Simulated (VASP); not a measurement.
# NiO (Fm-3m) in VASP: settings compared

Aim: see how the results for NiO move with the level of theory and the settings. Levels: r2SCAN+D4+U, r2SCAN+D3(BJ)+U. Tasks: single point.

Program: VASP 6.6.1. These are calculated values, not measurements. Logs are shortened: lines on timing, memory, paths and dates and some standing lists are left out, and cuts for length are marked.

### 1 The cell of the first run

The structure is cubic, space group Fm-3m (No. 225). Conventional cell: a = 4.172 Å, b = 4.172 Å, c = 4.172 Å, α = 90.00°, β = 90.00°, γ = 90.00°. Ni (site symmetry m-3m) has 6 O at 2.09 Å within 2.8 Å. O (site symmetry m-3m) has 6 Ni at 2.09 Å within 2.8 Å.

### 2 Single point, r2SCAN+D4+U, collinear spin, ferromagnetic start

File POSCAR:

```
NiO
1.0
    0.0000000000      2.0859016414      2.0859016414
    2.0859016414      0.0000000000      2.0859016414
    2.0859016414      2.0859016414      0.0000000000
Ni O
1 1
Direct
    0.0000000000      0.0000000000      0.0000000000
    0.5000000000      0.5000000000      0.5000000000
```

File INCAR.step1:

```
PREC     = Accurate       # precision mode
ENCUT    = 770            # plane-wave cutoff, eV
ISMEAR   = -1             # smearing method
SIGMA    = 0.1            # smearing width, eV
LREAL    = False          # projectors in reciprocal space
LASPH    = True           # aspherical terms in the spheres
NELM     = 200            # most SCF steps
ISPIN    = 2              # spin polarisation
MAGMOM   = 1 0            # initial moments
LMAXMIX  = 4              # l up to which the mixer works
LDAU     = True           # DFT+U
LDAUTYPE = 2            
LDAUL    = 2 -1           # shell
LDAUU    = 5 0            # U, eV
LDAUJ    = 0 0          
NBANDS   = 23             # bands
GGA      = PE             # functional
ALGO     = Normal         # electronic algorithm
EDIFF    = 1E-5           # SCF threshold, eV
LWAVE    = True           # write WAVECAR
LCHARG   = False          # write CHGCAR
GGA_COMPAT= False
```

File INCAR.step2:

```
PREC     = Accurate       # precision mode
ENCUT    = 770            # plane-wave cutoff, eV
EDIFF    = 1E-6           # SCF threshold, eV
ISMEAR   = -1             # smearing method
SIGMA    = 0.1            # smearing width, eV
LREAL    = False          # projectors in reciprocal space
LASPH    = True           # aspherical terms in the spheres
NELM     = 200            # most SCF steps
ALGO     = Normal         # electronic algorithm
ISIF     = 2              # what is computed and relaxed
LWAVE    = False          # write WAVECAR
LCHARG   = True           # write CHGCAR
ISPIN    = 2              # spin polarisation
MAGMOM   = 1 0            # initial moments
LORBIT   = 11             # projections on sites
LMAXMIX  = 4              # l up to which the mixer works
LDAU     = True           # DFT+U
LDAUTYPE = 2            
LDAUL    = 2 -1           # shell
LDAUU    = 5 0            # U, eV
LDAUJ    = 0 0          
LDAUPRINT= 1            
METAGGA  = R2SCAN         # meta-GGA
LMIXTAU  = True         
IVDW     = 13             # dispersion correction
VDW_S6   = 1.0          
VDW_S8   = 0.6018749    
VDW_A1   = 0.51559235   
VDW_A2   = 5.77342911   
LELF     = True           # ELF
LVHAR    = True         
NBANDS   = 23             # bands
ISTART   = 1            
GGA_COMPAT= False
```

File KPOINTS:

```
Automatic mesh
0
Gamma
  11 11 11
```

Potentials or basis: VASP PAW PBE potentials, release 64 (Ni_sv_GW, O).

Run with:

```console
$ cat potpaw_PBE.64/Ni_sv_GW/POTCAR potpaw_PBE.64/O/POTCAR > POTCAR
$ cp INCAR.step1 INCAR
$ mpirun -np 1 vasp_std > vasp.out
$ cp INCAR.step2 INCAR
$ mpirun -np 1 vasp_std > vasp.out
```

OUTCAR:

```text
PREC = Accurate
   ENCUT = 770
   EDIFF = 1E-6
   ISMEAR = -1
   LREAL = False
   LASPH = True
   NELM = 200
   ISIF = 2
   ISPIN = 2
   LORBIT = 11
   METAGGA = R2SCAN
   IVDW = 13
   ISTART = 1

 ion  position               nearest neighbor table
   1  0.000  0.000  0.000-   2 2.09   2 2.09   2 2.09   2 2.09   2 2.09   2 2.09
   2  0.500  0.500  0.500-   1 2.09   1 2.09   1 2.09   1 2.09   1 2.09   1 2.09

  LATTYP: Found a face centered cubic cell.
 ALAT       =     4.1718032828

  Lattice vectors:

 A1 = (   0.0000000000,   2.0859016414,   2.0859016414)
 A2 = (   2.0859016414,   0.0000000000,   2.0859016414)
 A3 = (   2.0859016414,   2.0859016414,   0.0000000000)

Analysis of symmetry for initial positions (statically):
=====================================================================
 Subroutine PRICEL returns:
 Original cell was already a primitive cell.

 Routine SETGRP: Setting up the symmetry group for a
 face centered cubic supercell.

 Subroutine GETGRP returns: Found 48 space group operations
 (whereof 48 operations were pure point group operations)
 out of a pool of 48 trial point group operations.

The static configuration has the point symmetry O_h .

Analysis of symmetry for dynamics (positions and initial velocities):
=====================================================================
 Subroutine PRICEL returns:
 Original cell was already a primitive cell.

 Routine SETGRP: Setting up the symmetry group for a
 face centered cubic supercell.

 Subroutine GETGRP returns: Found 48 space group operations
 (whereof 48 operations were pure point group operations)
 out of a pool of 48 trial point group operations.

The dynamic configuration has the point symmetry O_h .

Analysis of structural, dynamic, and magnetic symmetry:
=====================================================================
 Subroutine PRICEL returns:
[... 174 lines left out ...]
  o =  0.9351  v =  0.0000  0.0000  0.0000  0.0000  0.0000  0.0000  0.4947 -0.0000  0.8691  0.0000      0.0000  0.0000  0.0000  0.0000  0.0000  0.0000  0.0000  0.0000  0.0000  0.0000
  o =  0.9351  v =  0.0000  0.0000  0.0000  0.0000  0.0000  1.0000  0.0000  0.0000  0.0000  0.0000      0.0000  0.0000  0.0000  0.0000  0.0000  0.0000  0.0000  0.0000  0.0000  0.0000
  o =  0.9351  v =  0.0000  0.0000  0.0000  0.0000  0.0000  0.0000  0.8691 -0.0000 -0.4947  0.0000      0.0000  0.0000  0.0000  0.0000  0.0000  0.0000  0.0000  0.0000  0.0000  0.0000
  o =  0.9408  v =  0.0000 -0.9443  0.0000  0.3291  0.0000  0.0000  0.0000  0.0000  0.0000  0.0000      0.0000  0.0000  0.0000  0.0000  0.0000  0.0000  0.0000  0.0000  0.0000  0.0000
  o =  0.9408  v =  1.0000  0.0000  0.0000  0.0000  0.0000  0.0000  0.0000  0.0000  0.0000  0.0000      0.0000  0.0000  0.0000  0.0000  0.0000  0.0000  0.0000  0.0000  0.0000  0.0000
  o =  0.9408  v =  0.0000 -0.3291  0.0000 -0.9443 -0.0000  0.0000  0.0000  0.0000  0.0000  0.0000      0.0000  0.0000  0.0000  0.0000  0.0000  0.0000  0.0000  0.0000  0.0000  0.0000
  o =  0.9723  v =  0.0000  0.0000 -0.3066 -0.0000  0.9518  0.0000  0.0000  0.0000  0.0000  0.0000      0.0000  0.0000  0.0000  0.0000  0.0000  0.0000  0.0000  0.0000  0.0000  0.0000
  o =  0.9723  v =  0.0000  0.0000  0.9518 -0.0000  0.3066  0.0000  0.0000  0.0000  0.0000  0.0000      0.0000  0.0000  0.0000  0.0000  0.0000  0.0000  0.0000  0.0000  0.0000  0.0000

 number of electron      24.0000003 magnetization       2.0000001

 Free energy of the ion-electron system (eV)
  ---------------------------------------------------
  ext. energy  EPLUGINS =         0.00000000
  ---------------------------------------------------
  free energy    TOTEN  =       -19.55261269 eV

  energy without entropy =      -19.55261268  energy(sigma->0) =      -19.55261269

 E-fermi :   7.6574     XC(G=0): -13.8332

 val. band max:        5.9705168688   @ k =   0.4545   0.0000   0.0000
 cond. band min:       8.9291856294   @ k =   0.0000   0.0000   0.0000
 fundamental gap:      2.9586687606
 Fermi energy:         7.6574220093

 spin component 1

 k-point     1 :       0.0000    0.0000    0.0000
  band No.  band energies     occupation
      1    -102.0998      1.00000
      2     -61.0000      1.00000
      3     -61.0000      1.00000
      4     -60.9999      1.00000
      5     -14.2223      1.00000
      6       0.3675      1.00000
[... 1241 lines left out ...]
     22      39.4864      0.00000
     23      39.8904      0.00000

 [... further k-points ...]

------------------------ aborting loop because EDIFF is reached ----------------------------------------

  DFT-D4 for vdW energy calculation

  Edisp (eV):   -0.23473

  FORCE on cell =-STRESS in cart. coord.  units (eV):
  Direction    XX          YY          ZZ          XY          YZ          ZX
  --------------------------------------------------------------------------------------
  -------------------------------------------------------------------------------------
  Total       0.40716     0.40716     0.40716    -0.00000    -0.00000    -0.00000
  in kB      35.93851    35.93851    35.93851    -0.00000    -0.00000    -0.00000
  external pressure =       35.94 kB  Pullay stress =        0.00 kB

 VOLUME and BASIS-vectors are now :
 -----------------------------------------------------------------------------
  energy-cutoff  :      770.00
  volume of cell :       18.15
      direct lattice vectors                 reciprocal lattice vectors
     0.000000000  2.085901641  2.085901641    -0.239704495  0.239704495  0.239704495
     2.085901641  0.000000000  2.085901641     0.239704495 -0.239704495  0.239704495
     2.085901641  2.085901641  0.000000000     0.239704495  0.239704495 -0.239704495

 POSITION                                       TOTAL-FORCE (eV/Angst)
 -----------------------------------------------------------------------------------
      0.00000      0.00000      0.00000         0.000000      0.000000      0.000000
      2.08590      2.08590      2.08590         0.000000      0.000000     -0.000000
 -----------------------------------------------------------------------------------
    total drift:                                0.000000      0.000000      0.000000

  FREE ENERGIE OF THE ION-ELECTRON SYSTEM (eV)
  ---------------------------------------------------
  free  energy   TOTEN  =       -19.7873380390 eV

  energy  without entropy=      -19.7873380314  energy(sigma->0) =      -19.78733804

 total charge

# of ion       s       p       d       f       tot
--------------------------------------------------
    1        2.151   6.221   7.714   0.011  16.097
    2        1.548   3.540   0.000   0.000   5.088
--------------------------------------------------
tot          3.698   9.762   7.714   0.011  21.185

 magnetization (x)

# of ion       s       p       d       f       tot
--------------------------------------------------
    1        0.009   0.010   1.792   0.000   1.811
    2        0.023   0.140   0.000   0.000   0.162
--------------------------------------------------
tot          0.031   0.150   1.792   0.000   1.973
```

OSZICAR.step1:

```text
N       E                     dE             d eps       ncg     rms          rms(c)
DAV:   1     0.285802448373E+03    0.28580E+03   -0.15387E+04  7748   0.445E+03
DAV:   2     0.212065295187E+01   -0.28368E+03   -0.27024E+03  8331   0.942E+02
DAV:   3    -0.122073324131E+02   -0.14328E+02   -0.14245E+02  7956   0.229E+02
DAV:   4    -0.124324847068E+02   -0.22515E+00   -0.22513E+00  7348   0.151E+01
DAV:   5    -0.124384053536E+02   -0.59206E-02   -0.59205E-02  6710   0.233E+00    0.166E+01
DAV:   6    -0.109653289254E+02    0.14731E+01   -0.31384E+01  8902   0.305E+02    0.107E+01
DAV:   7    -0.102792993713E+02    0.68603E+00   -0.68897E+00  7728   0.195E+02    0.362E+00
DAV:   8    -0.105164425957E+02   -0.23714E+00   -0.37635E-01  9041   0.269E+01    0.180E+00
DAV:   9    -0.105714846319E+02   -0.55042E-01   -0.19367E-01  9456   0.294E+01    0.890E-01
DAV:  10    -0.105860470440E+02   -0.14562E-01   -0.45536E-02  9130   0.880E+00    0.265E-01
DAV:  11    -0.105877520974E+02   -0.17051E-02   -0.14533E-03  8229   0.909E-01    0.977E-02
DAV:  12    -0.105879252152E+02   -0.17312E-03   -0.39108E-04  8454   0.742E-01    0.527E-02
DAV:  13    -0.105880645462E+02   -0.13933E-03   -0.41272E-05  7529   0.377E-01    0.142E-02
DAV:  14    -0.105880730937E+02   -0.85475E-05   -0.85566E-06  3685   0.179E-01
   1 F= -.10588073E+02 E0= -.10588072E+02  d E =-.198729E-05  mag=     2.0001
```

It took 4.4 min on 1 thread of Intel Xeon Platinum 8559C (Emerald Rapids), shared host; peak memory 0.24 GiB.

What came out:

* Free energy: -19.7873 eV
* Pressure: 3.6 GPa
* Band gap on the k mesh: 2.96 eV (least direct gap 4.38 eV)
* Net moment: 2.00 μB per cell
* Site moments: Ni +1.81; O +0.16 μB
* Valence electrons inside the program's atomic spheres: Ni 16.10; O 5.09
* Dispersion energy per atom: -0.117 eV

Eigenvalues of the final occupation matrices:
| site | spin | trace | eigenvalues |
| --- | --- | --- | --- |
| site 1 d | 1 | 4.77 | 0.94 0.94 0.94 0.97 0.97 |
| site 1 d | 2 | 2.97 | 0.08 0.08 0.94 0.94 0.94 |

Caveat: the cell stands under pressure; the PAW data sets were made with another functional, which shifts forces and pressure a little; an odd mesh through Γ misses points on the zone boundary, where band edges can lie; a cell with one magnetic atom can't hold antiferromagnetic order, which such compounds often take. The state reached can hang on the start; a lower one may exist.

### 3 Single point, r2SCAN+D3(BJ)+U, collinear spin, ferromagnetic start

POSCAR is that of step 2.

File INCAR.step1:

```
ALGO = Normal ; EDIFF = 1E-5
ENCUT = 770 ; GGA = PE
GGA_COMPAT = F ; ISMEAR = 1
ISPIN = 2 ; LASPH = T
LCHARG = F ; LDAU = T
LDAUJ = 0 0 ; LDAUL = 2 -1
LDAUTYPE = 2 ; LDAUU = 5 0
LMAXMIX = 4 ; LREAL = F
LWAVE = T ; MAGMOM = 1 0
NBANDS = 23 ; NELM = 200
PREC = Accurate ; SIGMA = 0.1
```

File INCAR.step2:

```
ALGO = Normal ; EDIFF = 1E-6
ENCUT = 770 ; GGA_COMPAT = F
ISIF = 2 ; ISMEAR = 1
ISPIN = 2 ; ISTART = 1
IVDW = 12 ; LASPH = T
LCHARG = F ; LDAU = T
LDAUJ = 0 0 ; LDAUL = 2 -1
LDAUPRINT = 1 ; LDAUTYPE = 2
LDAUU = 5 0 ; LMAXMIX = 4
LMIXTAU = T ; LORBIT = 11
LREAL = F ; LWAVE = F
MAGMOM = 1 0 ; METAGGA = R2SCAN
NBANDS = 23 ; NELM = 200
PREC = Accurate ; SIGMA = 0.1
VDW_A1 = 0.49484001 ; VDW_A2 = 5.73083694
VDW_S6 = 1.0 ; VDW_S8 = 0.78981345
```

File KPOINTS:

```
k-points
0
Gamma
  11 11 11
```

Potentials or basis: VASP PAW PBE potentials, release 64 (Ni_sv_GW, O).

Run with:

```console
$ cat potpaw_PBE.64/Ni_sv_GW/POTCAR potpaw_PBE.64/O/POTCAR > POTCAR
$ cp INCAR.step1 INCAR
$ mpirun -np 1 vasp_std > vasp.out
$ cp INCAR.step2 INCAR
$ mpirun -np 1 vasp_std > vasp.out
```

OUTCAR:

```text
EDIFF = 1E-6
   ENCUT = 770
   ISIF = 2
   ISMEAR = 1
   ISPIN = 2
   ISTART = 1
   IVDW = 12
   LASPH = T
   LORBIT = 11
   LREAL = F
   METAGGA = R2SCAN
   NELM = 200
   PREC = Accurate
 IVDW          = 12

 ion  position               nearest neighbor table
   1  0.000  0.000  0.000-   2 2.09   2 2.09   2 2.09   2 2.09   2 2.09   2 2.09
   2  0.500  0.500  0.500-   1 2.09   1 2.09   1 2.09   1 2.09   1 2.09   1 2.09

  LATTYP: Found a face centered cubic cell.
 ALAT       =     4.1718032828

  Lattice vectors:

 A1 = (   0.0000000000,   2.0859016414,   2.0859016414)
 A2 = (   2.0859016414,   0.0000000000,   2.0859016414)
 A3 = (   2.0859016414,   2.0859016414,   0.0000000000)

Analysis of symmetry for initial positions (statically):
=====================================================================
 Subroutine PRICEL returns:
 Original cell was already a primitive cell.

[... 236 lines left out ...]
      6       0.3674      1.00000
[... 1241 lines left out ...]
     22      39.4864      0.00000
     23      39.8904      0.00000

 [... further k-points ...]

------------------------ aborting loop because EDIFF is reached ----------------------------------------

 Edisp (eV)   -0.25258

 E8    (eV) :    -0.0740

  FORCE on cell =-STRESS in cart. coord.  units (eV):
  Direction    XX          YY          ZZ          XY          YZ          ZX
  --------------------------------------------------------------------------------------
  -------------------------------------------------------------------------------------
  Total       0.40783     0.40783     0.40783     0.00000     0.00000     0.00000
  in kB      35.99824    35.99824    35.99824     0.00000     0.00000     0.00000
  external pressure =       36.00 kB  Pullay stress =        0.00 kB

 VOLUME and BASIS-vectors are now :
 -----------------------------------------------------------------------------
  energy-cutoff  :      770.00
  volume of cell :       18.15
      direct lattice vectors                 reciprocal lattice vectors
     0.000000000  2.085901641  2.085901641    -0.239704495  0.239704495  0.239704495
     2.085901641  0.000000000  2.085901641     0.239704495 -0.239704495  0.239704495
     2.085901641  2.085901641  0.000000000     0.239704495  0.239704495 -0.239704495

 POSITION                                       TOTAL-FORCE (eV/Angst)
 -----------------------------------------------------------------------------------
      0.00000      0.00000      0.00000        -0.000000      0.000000     -0.000000
      2.08590      2.08590      2.08590         0.000000     -0.000000      0.000000
 -----------------------------------------------------------------------------------
    total drift:                                0.000000      0.000000      0.000000

  FREE ENERGIE OF THE ION-ELECTRON SYSTEM (eV)
  ---------------------------------------------------
  free  energy   TOTEN  =       -19.8050757830 eV

  energy  without entropy=      -19.8052921455  energy(sigma->0) =      -19.80514790

 total charge

# of ion       s       p       d       f       tot
--------------------------------------------------
    1        2.151   6.221   7.714   0.011  16.097
    2        1.548   3.540   0.000   0.000   5.088
--------------------------------------------------
tot          3.698   9.762   7.714   0.011  21.185

 magnetization (x)

# of ion       s       p       d       f       tot
--------------------------------------------------
    1        0.009   0.010   1.792   0.000   1.811
    2        0.023   0.140   0.000   0.000   0.162
--------------------------------------------------
tot          0.031   0.150   1.792   0.000   1.973
```

OUTCAR.step1:

```text
EDIFF = 1E-5
   ENCUT = 770
   GGA = PE
   ISMEAR = 1
   ISPIN = 2
[... 1493 lines left out ...]
 -----------------------------------------------------------------------------------
      0.00000      0.00000      0.00000         0.000000     -0.000000      0.000000
      2.08590      2.08590      2.08590        -0.000000      0.000000     -0.000000
 -----------------------------------------------------------------------------------
    total drift:                                0.000000      0.000000      0.000000

  FREE ENERGIE OF THE ION-ELECTRON SYSTEM (eV)
  ---------------------------------------------------
  free  energy   TOTEN  =       -10.5879533902 eV

  energy  without entropy=      -10.5881749563  energy(sigma->0) =      -10.58802725
```

OSZICAR.step1:

```text
N       E                     dE             d eps       ncg     rms          rms(c)
DAV:   1     0.285812396576E+03    0.28581E+03   -0.15387E+04  7748   0.445E+03
DAV:   2     0.217631896859E+01   -0.28364E+03   -0.27024E+03  8331   0.942E+02
DAV:   3    -0.121475937217E+02   -0.14324E+02   -0.14222E+02  7956   0.229E+02
DAV:   4    -0.123726799338E+02   -0.22509E+00   -0.22506E+00  7348   0.151E+01
DAV:   5    -0.123786001335E+02   -0.59202E-02   -0.59201E-02  6710   0.233E+00    0.170E+01
DAV:   6    -0.108894163830E+02    0.14892E+01   -0.32395E+01  8879   0.308E+02    0.105E+01
DAV:   7    -0.102995844791E+02    0.58983E+00   -0.62079E+00  7726   0.190E+02    0.344E+00
DAV:   8    -0.105243265376E+02   -0.22474E+00   -0.35500E-01  8928   0.210E+01    0.169E+00
DAV:   9    -0.105690305319E+02   -0.44704E-01   -0.16745E-01  9295   0.273E+01    0.813E-01
DAV:  10    -0.105862003134E+02   -0.17170E-01   -0.38570E-02  9087   0.792E+00    0.230E-01
DAV:  11    -0.105877211872E+02   -0.15209E-02   -0.11553E-03  8363   0.845E-01    0.899E-02
DAV:  12    -0.105876941554E+02    0.27032E-04   -0.39795E-04  8036   0.679E-01    0.542E-02
DAV:  13    -0.105879475760E+02   -0.25342E-03   -0.53377E-05  7565   0.408E-01    0.122E-02
DAV:  14    -0.105879533902E+02   -0.58142E-05   -0.67543E-06  3240   0.138E-01
   1 F= -.10587953E+02 E0= -.10588027E+02  d E =0.221566E-03  mag=     2.0001
```

Run time: 8.3 min. Hardware: 1 thread of AMD EPYC 7R43 (Zen 3), shared host; peak memory 0.22 GiB.

What came out:

* Free energy: -19.8051 eV
* Pressure: 3.6 GPa
* Band gap on the k mesh: 2.96 eV (least direct gap 4.38 eV)
* Net moment: 2.00 μB per cell
* Site moments: Ni +1.81; O +0.16 μB
* Valence electrons inside the program's atomic spheres: Ni 16.10; O 5.09
* Dispersion energy per atom: -0.126 eV

Eigenvalues of the final occupation matrices:
| site | spin | trace | eigenvalues |
| --- | --- | --- | --- |
| site 1 d | 1 | 4.77 | 0.94 0.94 0.94 0.97 0.97 |
| site 1 d | 2 | 2.97 | 0.08 0.08 0.94 0.94 0.94 |

Caveat: the cell stands under pressure; the PAW data sets were made with another functional, which shifts forces and pressure a little; an odd mesh through Γ misses points on the zone boundary, where band edges can lie; a cell with one magnetic atom can't hold antiferromagnetic order, which such compounds often take. The state reached can hang on the start; a lower one may exist.
